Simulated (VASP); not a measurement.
# ZrB2 (P6/mmm) in VASP: a series of runs

ZrB2 is run at these levels: PBE; tasks: single point.

Everything below comes from runs of VASP 6.6.1. Logs are shortened: lines on timing, memory, paths and dates and some standing lists are left out, and cuts for length are marked.

## Step 1: The cell of the first run

It takes space group P6/mmm (No. 191, hexagonal). The conventional cell has a = 3.160 Å, b = 3.160 Å, c = 3.520 Å, α = 90.00°, β = 90.00°, γ = 120.00°. Zr (site symmetry 6/mmm) has 12 B at 2.53 Å and 6 Zr at 3.16 Å within 3.3 Å. B (site symmetry -6m2) has 3 B at 1.82 Å within 2.4 Å.

## Step 2: Single point, PBE

Contents of INCAR:

```
PREC = Accurate
ENCUT = 500
EDIFF = 1E-6
ISMEAR = 0
SIGMA = 0.1
LREAL = F
LASPH = T
NELM = 120
ALGO = Normal
ISIF = 2
LWAVE = F
LCHARG = T
GGA = PE
LELF = T
LVHAR = T
NBANDS = 16
GGA_COMPAT = F
```

Contents of KPOINTS:

```
Automatic mesh
0
Gamma
  15 15 12
```

Contents of POSCAR:

```
ZrB2
1.0
    3.1600000000      0.0000000000      0.0000000000
   -1.5800000000      2.7366403000      0.0000000000
    0.0000000000      0.0000000000      3.5200000000
Zr B
1 2
Direct
    0.0000000000      0.0000000000      0.0000000000
    0.3333333000      0.6666667000      0.5000000000
    0.6666667000      0.3333333000      0.5000000000
```

Potentials or basis: VASP PAW PBE potentials, release 64 (Zr_sv, B).

Launch:

```bash
$ cat potpaw_PBE.64/Zr_sv/POTCAR potpaw_PBE.64/B/POTCAR > POTCAR
$ mpirun -np 1 vasp_std > vasp.out
```

OUTCAR:

```text
PREC = Accurate
   ENCUT = 500
   EDIFF = 1E-6
   ISMEAR = 0
   LREAL = F
   LASPH = T
   NELM = 120
   ISIF = 2
   GGA = PE

 ion  position               nearest neighbor table
   1  0.000  0.000  0.000-   2 2.53   3 2.53   2 2.53   3 2.53   3 2.53   3 2.53   2 2.53   2 2.53
                             3 2.53   3 2.53   2 2.53   2 2.53
   2  0.333  0.667  0.500-   3 1.82   3 1.82   3 1.82   1 2.53   1 2.53   1 2.53   1 2.53   1 2.53
                             1 2.53
   3  0.667  0.333  0.500-   2 1.82   2 1.82   2 1.82   1 2.53   1 2.53   1 2.53   1 2.53   1 2.53
                             1 2.53

  LATTYP: Found a hexagonal cell.
 ALAT       =     3.1600000000
 C/A-ratio  =     1.1139240506

  Lattice vectors:

 A1 = (   3.1600000000,   0.0000000000,   0.0000000000)
 A2 = (  -1.5800000000,   2.7366403000,   0.0000000000)
 A3 = (   0.0000000000,   0.0000000000,   3.5200000000)

Analysis of symmetry for initial positions (statically):
=====================================================================
 Subroutine PRICEL returns:
 Original cell was already a primitive cell.

 Routine SETGRP: Setting up the symmetry group for a
 hexagonal supercell.

 Subroutine GETGRP returns: Found 24 space group operations
 (whereof 24 operations were pure point group operations)
 out of a pool of 24 trial point group operations.

The static configuration has the point symmetry D_6h.

Analysis of symmetry for dynamics (positions and initial velocities):
=====================================================================
 Subroutine PRICEL returns:
 Original cell was already a primitive cell.

 Routine SETGRP: Setting up the symmetry group for a
 hexagonal supercell.

 Subroutine GETGRP returns: Found 24 space group operations
 (whereof 24 operations were pure point group operations)
 out of a pool of 24 trial point group operations.

The dynamic configuration has the point symmetry D_6h.

 Subroutine INISYM returns: Found 24 space group operations
 (whereof 24 operations are pure point group operations),
 and found     1 'primitive' translations

----------------------------------------------------------------------------------------

                                     Primitive cell

  volume of cell :      30.4402

  direct lattice vectors                    reciprocal lattice vectors
     3.160000000  0.000000000  0.000000000     0.316455696  0.182705780  0.000000000
    -1.580000000  2.736640300  0.000000000     0.000000000  0.365411560  0.000000000
     0.000000000  0.000000000  3.520000000     0.000000000  0.000000000  0.284090909

  length of vectors
     3.160000000  3.160000021  3.520000000     0.365411562  0.365411560  0.284090909

  position of ions in fractional coordinates (direct lattice)
     0.000000000  0.000000000  0.000000000
     0.333333300  0.666666700  0.500000000
     0.666666700  0.333333300  0.500000000

  ion indices of the primitive-cell ions
   primitive index   ion index
                 1           1
                 2           2
                 3           3

----------------------------------------------------------------------------------------

 KPOINTS: Automatic mesh

Automatic generation of k-mesh.
 Grid dimensions read from file:
 generate k-points for:   15   15   12

 Generating k-lattice:

  Cartesian coordinates                     Fractional coordinates (reciprocal lattice)
     0.021097046  0.012180385  0.000000000     0.066666667  0.000000000  0.000000000
     0.000000000  0.024360771  0.000000000     0.000000000  0.066666667  0.000000000
     0.000000000  0.000000000  0.023674242     0.000000000  0.000000000  0.083333333

  Length of vectors
     0.024360771  0.024360771  0.023674242

  Shift w.r.t. Gamma in fractional coordinates (k-lattice)
     0.000000000  0.000000000  0.000000000

 Subroutine IBZKPT returns following result:
 ===========================================

 Found    189 irreducible k-points:

 Following reciprocal coordinates:
            Coordinates               Weight
  0.000000  0.000000  0.000000      1.000000
  0.066667  0.000000  0.000000      6.000000
  0.133333  0.000000  0.000000      6.000000
  0.200000  0.000000  0.000000      6.000000
  0.266667  0.000000  0.000000      6.000000
  0.333333  0.000000  0.000000      6.000000
[... 16 lines left out ...]
  0.333333  0.200000  0.000000     12.000000
  0.400000  0.200000  0.000000      6.000000
 [... further k-points ...]
   k-points           NKPTS =    189   k-points in BZ     NKDIM =    189   number of bands    NBANDS=     16
   number of dos      NEDOS =    301   number of ions     NIONS =      3
   total plane-waves  NPLWV =  16128
   dimension x,y,z NGX =    24 NGY =   24 NGZ =   28
   dimension x,y,z NGXF=    48 NGYF=   48 NGZF=   56
   ions per type =               1   2
   NGX,Y,Z   is equivalent  to a cutoff of  12.63, 12.63, 13.22 a.u.
   NGXF,Y,Z  is equivalent  to a cutoff of  25.25, 25.25, 26.45 a.u.
 SYSTEM =  unknown system
   PREC   = accura    normal or accurate (medium, high low for compatibility)
   ISTART =      0    job   : 0-new  1-cont  2-samecut
   ICHARG =      2    charge: 1-file 2-atom 10-const
   ISPIN  =      1    spin polarized calculation?
   LNONCOLLINEAR =      F non collinear calculations
   LSORBIT =      F    spin-orbit coupling
   LASPH  =      T    aspherical Exc in radial PAW
   ENCUT  =  500.0 eV  36.75 Ry    6.06 a.u.   5.76  5.76  6.42*2*pi/ulx,y,z
   NELM   =    120;   NELMIN=  2; NELMDL= -5     # of ELM steps
   EDIFF  = 0.1E-05   stopping-criterion for ELM
   LREAL  =      F    real-space projection
   EDIFFG = 0.1E-04   stopping-criterion for IOM
   NSW    =      0    number of steps for IOM
   IBRION =     -1    ionic relax: 0-MD 1-quasi-New 2-CG
   NFREE  =      0    steps in history (QN), initial steepest desc. (CG)
   ISIF   =      2    stress and relaxation
   ISYM   =      2    0-nonsym 1-usesym 2-fastsym
   POTIM  = 0.5000    time-step for ionic-motion
   TEBEG  =    0.0;   TEEND  =   0.0 temperature during run
   PSTRESS=    0.0 pullay stress
   NELECT =      18.0000    total number of electrons
   NUPDOWN=      -1.0000    fix difference up-down
   EMIN   =  10.00;   EMAX   =-10.00  energy-range for DOS
   EFERMI =   0.00;   METHOD = LEGACY
   ISMEAR =     0;   SIGMA  =   0.10  broadening in eV -4-tet -1-fermi 0-gaus
   EFERMI_NEDOS =   21; number of points for ismear=-14 and -15
   IALGO  =     38    algorithm
   IMIX   =      4    mixing-type and parameters
     AMIX     =   0.40;   BMIX     =  1.00
     AMIX_MAG =   1.60;   BMIX_MAG =  1.00
  volume/ion in A,a.u.               =      10.15        68.47
  Fermi-wavevector in a.u.,A,eV,Ry     =   1.374094  2.596662 25.689635  1.888135
  Thomas-Fermi vector in A             =   2.499552
   LORBIT       =      0    0 simple, 1 ext, 2 COOP (PROOUT), +10 PAW based schemes
   GGA     = PE    functional components
   LHFCALC =     F    Hartree Fock is set to
   AEXX    =    0.0000 exact exchange contribution
   IVDW    =     0    specifies the selected vdW correction
   LEPSILON=     F    determine dielectric tensor
   LRPA    =     F    only Hartree local field effects (RPA)
 non-spin polarized calculation
 Gauss-broadening in eV      SIGMA  =   0.10
  energy-cutoff  :      500.00
  volume of cell :       30.44
 maximum number of plane-waves:       789
 NGX is ok and might be reduce to    24
   NGX = 11   NGY = 11   NGZ = 13

 number of electron      18.0000000 magnetization

 Free energy of the ion-electron system (eV)
  ---------------------------------------------------
  ext. energy  EPLUGINS =         0.00000000
  ---------------------------------------------------
  free energy    TOTEN  =       -24.97396574 eV

  energy without entropy =      -24.97287364  energy(sigma->0) =      -24.97341969

 E-fermi :  10.6340     XC(G=0): -12.4906

 val. band max:       10.6313019622   @ k =   0.4000   0.1333   0.0000
 cond. band min:      10.6582428255   @ k =   0.1333   0.1333   0.2500
 fundamental gap:      0.0269408633
 Fermi energy:        10.6339823525

 k-point     1 :       0.0000    0.0000    0.0000
  band No.  band energies     occupation
      1     -37.9601      2.00000
      2     -16.1536      2.00000
      3     -15.5847      2.00000
      4     -15.5847      2.00000
      5      -2.1398      2.00000
      6       7.9829      2.00000
[... 8 lines left out ...]
     15      15.8162      0.00000
     16      15.8162      0.00000

 k-point     2 :       0.0667    0.0000    0.0000
  band No.  band energies     occupation
      1     -37.9549      2.00000
      2     -16.1459      2.00000
      3     -15.6299      2.00000
      4     -15.5945      2.00000
      5      -2.0496      2.00000
      6       7.7151      2.00000
[... 8 lines left out ...]
     15      16.2449      0.00000
     16      16.4709      0.00000

 k-point     3 :       0.1333    0.0000    0.0000
  band No.  band energies     occupation
      1     -37.9403      2.00000
      2     -16.1241      2.00000
      3     -15.7557      2.00000
      4     -15.6219      2.00000
      5      -1.7859      2.00000
      6       7.0358      2.00000
[... 8 lines left out ...]
     15      16.9565      0.00000
     16      17.6399      0.00000

 k-point     4 :       0.2000    0.0000    0.0000
  band No.  band energies     occupation
      1     -37.9186      2.00000
      2     -16.0919      2.00000
      3     -15.9363      2.00000
      4     -15.6620      2.00000
      5      -1.3672      2.00000
      6       6.1528      2.00000
[... 8 lines left out ...]
     15      17.4714      0.00000
     16      18.3275      0.00000

 k-point     5 :       0.2667    0.0000    0.0000
  band No.  band energies     occupation
      1     -37.8936      2.00000
      2     -16.1373      2.00000
      3     -16.0546      2.00000
      4     -15.7076      2.00000
      5      -0.8167      2.00000
      6       5.1968      2.00000
[... 8 lines left out ...]
     15      18.0394      0.00000
     16      19.8834      0.00000

 k-point     6 :       0.3333    0.0000    0.0000
  band No.  band energies     occupation
      1     -37.8695      2.00000
      2     -16.3236      2.00000
      3     -16.0187      2.00000
      4     -15.7508      2.00000
      5      -0.1577      2.00000
      6       4.2283      2.00000
[... 8 lines left out ...]
     15      18.9912      0.00000
     16      20.7064      0.00000
[... 267 lines left out ...]
 k-point    21 :       0.2000    0.2000    0.0000
  band No.  band energies     occupation
      1     -37.8637      2.00000
      2     -16.2805      2.00000
      3     -16.0101      2.00000
      4     -15.8572      2.00000
      5       0.0075      2.00000
      6       4.5889      2.00000
[... 8 lines left out ...]
     15      18.1032      0.00000
     16      19.8628      0.00000

 k-point    22 :       0.2667    0.2000    0.0000
  band No.  band energies     occupation
      1     -37.8459      2.00000
      2     -16.3668      2.00000
      3     -15.9835      2.00000
      4     -15.9415      2.00000
      5       0.7028      2.00000
      6       3.9422      2.00000
[... 8 lines left out ...]
     15      18.5619      0.00000
     16      20.5194      0.00000

 k-point    23 :       0.3333    0.2000    0.0000
  band No.  band energies     occupation
      1     -37.8337      2.00000
      2     -16.4204      2.00000
      3     -16.0026      2.00000
      4     -15.9653      2.00000
      5       1.4810      2.00000
      6       3.1635      2.00000
[... 8 lines left out ...]
     15      19.6199      0.00000
     16      20.5699      0.00000

 k-point    24 :       0.4000    0.2000    0.0000
  band No.  band energies     occupation
      1     -37.8294      2.00000
      2     -16.4385      2.00000
      3     -16.0250      2.00000
      4     -15.9589      2.00000
      5       2.2582      2.00000
      6       2.3762      2.00000
[... 8 lines left out ...]
     15      20.1324      0.00000
     16      20.3644      0.00000

 [... further k-points ...]

------------------------ aborting loop because EDIFF is reached ----------------------------------------

  FORCE on cell =-STRESS in cart. coord.  units (eV):
  Direction    XX          YY          ZZ          XY          YZ          ZX
  --------------------------------------------------------------------------------------
  -------------------------------------------------------------------------------------
  Total        0.5980372      0.5980372      0.7412314      0.0000000      0.0000000      0.0000000
  in kB       31.4768524     31.4768530     39.0136791      0.0000000      0.0000000      0.0000000
  external PRESSURE =      33.9891282 kB  Pullay stress =       0.0000000 kB

 VOLUME and BASIS-vectors are now :
 -----------------------------------------------------------------------------
  energy-cutoff  :      500.00
  volume of cell :       30.44
      direct lattice vectors                 reciprocal lattice vectors
     3.160000000  0.000000000  0.000000000     0.316455696  0.182705780  0.000000000
    -1.580000000  2.736640300  0.000000000     0.000000000  0.365411560  0.000000000
     0.000000000  0.000000000  3.520000000     0.000000000  0.000000000  0.284090909

 POSITION                                       TOTAL-FORCE (eV/Angst)
 -----------------------------------------------------------------------------------
      0.00000      0.00000      0.00000        -0.000000      0.000000      0.000000
     -0.00000      1.82443      1.76000         0.000000     -0.000000      0.000000
      1.58000      0.91221      1.76000        -0.000000      0.000000      0.000000
 -----------------------------------------------------------------------------------
    total drift:                                0.000000      0.000000     -0.000000

  FREE ENERGIE OF THE ION-ELECTRON SYSTEM (eV)
  ---------------------------------------------------
  free  energy   TOTEN  =       -24.9739657434 eV

  energy  without entropy=      -24.9728736381  energy(sigma->0) =      -24.97341969
```

Run time: 83 s. Hardware: 1 thread of Intel Xeon (Emerald Rapids), shared host; peak memory 0.21 GiB.

What came out:

- Free energy: -24.9740 eV
- Pressure: 3.4 GPa
- Band gap on the k mesh: zero (bands 9 and 10 overlap by 1.00 eV)

Caveat: the cell stands under pressure.

## Step 3: Single point, PBE

Contents of INCAR:

```
ALGO = Normal
EDIFF = 1E-6
ENCUT = 500
GGA = PE
GGA_COMPAT = F
ISIF = 2
ISMEAR = 0
LASPH = T
LCHARG = F
LREAL = F
LWAVE = F
NBANDS = 16
NELM = 120
PREC = Accurate
SIGMA = 0.1
```

Contents of KPOINTS:

```
k-points
0
Gamma
  15 15 12
```

Contents of POSCAR:

```
ZrB2
1.0
    3.1600000139      0.0000000000      0.0000000000
   -1.5800000069      2.7366402880      0.0000000000
    0.0000000000      0.0000000000      3.5200000000
Zr B
1 2
Direct
    0.0000000000      0.0000000000      0.0000000000
    0.3333333333      0.6666666667      0.5000000000
    0.6666666667      0.3333333333      0.5000000000
```

Potentials or basis: VASP PAW PBE potentials, release 64 (Zr_sv, B).

Launch:

```bash
$ cat potpaw_PBE.64/Zr_sv/POTCAR potpaw_PBE.64/B/POTCAR > POTCAR
$ mpirun -np 1 vasp_std > vasp.out
```

Run time: 76 s. Hardware: 1 thread of Intel Xeon (Emerald Rapids), shared host; peak memory 0.21 GiB.

It converged, with:

- Free energy: -24.9740 eV
- Pressure: 3.4 GPa
- Band gap on the k mesh: zero (bands 9 and 10 overlap by 1.00 eV)

Stress tensor (GPa, compression positive):
```
3.15 0.00 0.00
0.00 3.15 0.00
0.00 0.00 3.90
```

Levels at points of the mesh, in eV from the Fermi level:
| k point | band 6 | band 7 | band 8 | band 9 | band 10 | band 11 | band 12 | band 13 |
| --- | --- | --- | --- | --- | --- | --- | --- | --- |
| (0.00, 0.00, 0.00) | -2.65 | -2.65 | -2.60 | -2.34 | 3.45 | 3.45 | 4.24 | 4.24 |
| (0.00, 0.00, 0.50) | -6.98 | -0.97 | -0.97 | 0.33 | 0.33 | 0.79 | 0.79 | 1.87 |

Caveat: the cell stands under pressure.

The gap in the log of VASP goes by the Fermi energy; the results here count the filled bands.